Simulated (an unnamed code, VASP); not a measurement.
In3SbAs2: VASP beside the unnamed code

File INCAR:

```
PREC = Accurate ; ENCUT = 520
EDIFF = 1E-6 ; ISMEAR = 0
SIGMA = 0.1 ; LREAL = F
LASPH = T ; NELM = 80
ALGO = Normal ; ISIF = 2
LWAVE = F ; LCHARG = F
GGA = PE ; NBANDS = 36
```

File KPOINTS:

```
Automatic mesh
0
Gamma
  6 6 2
```

The input POSCAR:

```
In3SbAs2
1.0
    4.4810053000      0.0000000000      0.0000000000
   -2.2405026000      3.8806644000      0.0000000000
    0.0000000000      0.0000000000     10.9911255000
In Sb As
3 1 2
Direct
    0.0000000000      0.0000000000      0.0002480000
    0.3333333000      0.6666667000      0.6789540000
    0.6666667000      0.3333333000      0.3199500000
    0.3333333000      0.6666667000      0.4182060000
    0.0000000000      0.0000000000      0.7558660000
    0.6666667000      0.3333333000      0.0767750000
```

Input for the unnamed code:

```yaml
crystal:
  lattice:
    - [4.4810053, 0.0, 0.0]
    - [-2.2405026, 3.8806644, 0.0]
    - [0.0, 0.0, 10.9911255]
  atoms:
    - { symbol: In, position: [0.0, 0.0, 0.000248] }
    - { symbol: In, position: [0.3333333, 0.6666667, 0.678954] }
    - { symbol: In, position: [0.6666667, 0.3333333, 0.31995] }
    - { symbol: Sb, position: [0.3333333, 0.6666667, 0.418206] }
    - { symbol: As, position: [0.0, 0.0, 0.755866] }
    - { symbol: As, position: [0.6666667, 0.3333333, 0.076775] }
basis:
  ecutwfc: 420
kpoints:
  mp_grid: { grid: [6, 6, 2] }
hamiltonian:
  xc: pbe
scf:
  occupations: { method: gaussian, width: 0.1 }
  lower_state_search: "off"
output:
  forces: true
  stress: true
  eigenvalues: true
```

Alike in both runs: task single point; functional PBE; k mesh 6 × 6 × 2; occupations gaussian, width 0.1 eV; no spin polarisation.

|  | VASP | unnamed code |
| --- | --- | --- |
| version | VASP 6.6.1 | unnamed code |
| potentials or method | VASP PAW PBE potentials, release 64 (In_d, Sb, As) | scalar-relativistic, plane waves, PAW |
| plane-wave cutoff (eV) | 520 | 420 |
| valence electrons in the cell | 54 | 84 |

The unnamed code gave:

| Quantity | Value |
| --- | --- |
| gap on the k mesh at the Fermi level (eV) | none |
| pressure (GPa) | 0.0 |
| rms of the force components (eV/Å) | 0.009 |

Q: What did VASP give for the same quantities?

A: gap on the k mesh at the Fermi level (eV): none; pressure (GPa): 0.0; rms of the force components (eV/Å): 0.007.

Atom by atom the forces differ by 0.002 eV/Å (rms over components). A gap of «none» marks a metal or a gap that the smearing closes. VASP's potentials hold 54 valence electrons a cell and the unnamed code's 84, so a difference there can come from the potentials and not from the codes.

Neither program's run includes spin-orbit coupling.

Run times:

- unnamed code: 6.9 s of wall time on 4 threads of an Arm Neoverse V1, started by `dft run input.yaml --threads 4 --pin off --max-ram 8192MiB --backend cpu --events-out ev --progress --plain --runs-dir out`.

Each run was timed once on a host shared with other jobs, which can slow it. A run may also have computed things that aren't shown. The unnamed code was a development build.
